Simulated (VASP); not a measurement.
Input of a VASP 6.6.1 run:

INCAR

```
  ALGO = Normal
  EDIFF = 1E-8
  ENCUT = 400
  GGA = PS
  GGA_COMPAT = False
  ISIF = 2
  ISMEAR = -1
  LASPH = True
  LCHARG = False
  LEFG = True
  LREAL = False
  LWAVE = False
  NBANDS = 8
  NELM = 120
  PREC = Accurate
  SIGMA = 0.05
```

Contents of KPOINTS:

```
k-points
0
Gamma
  12 12 12
```

File POSCAR:

```
Sb
1.0
    0.0000000000      2.3050000000      2.2819500000
    2.3050000000      0.0000000000      2.2819500000
    2.3050000000      2.3050000000      0.0000000000
Sb
1
Direct
    0.0000000000      0.0000000000      0.0000000000
```

Potentials or basis: VASP PAW PBE potentials, release 64 (Sb).

Command:

```bash
$ cat potpaw_PBE.64/Sb/POTCAR > POTCAR
$ mpirun -np 1 vasp_std > vasp.out
```

Question: What does it give for the pressure?

Answer: 6.1 GPa.

Question: What does it give for the band gap on the k mesh?

Answer: Zero (an odd number of electrons rules out a gap without spin polarisation).

Electric field gradients, principal values (V/Å²):
```
atom  least  middle  greatest (by size)
1 Sb  2.228   2.228              -4.457
```

Caveat: the cell differs from its parent crystal (zz strain of -1 %); the cell stands under pressure; without QUAD_EFG the Cq values of the log hold for a quadrupole moment of 1 mb, not for the nuclei; the PAW data sets were made with another functional, which shifts forces and pressure a little; spin-orbit coupling is left out, which moves the levels of the heavy elements; an odd number of electrons without spin polarisation forces a metal; a magnetic or distorted state may lie lower.

Time and hardware: the VASP run behind this took 12 s on one MPI rank of Intel Xeon 8481C. The host was shared with other jobs, which can slow a run.
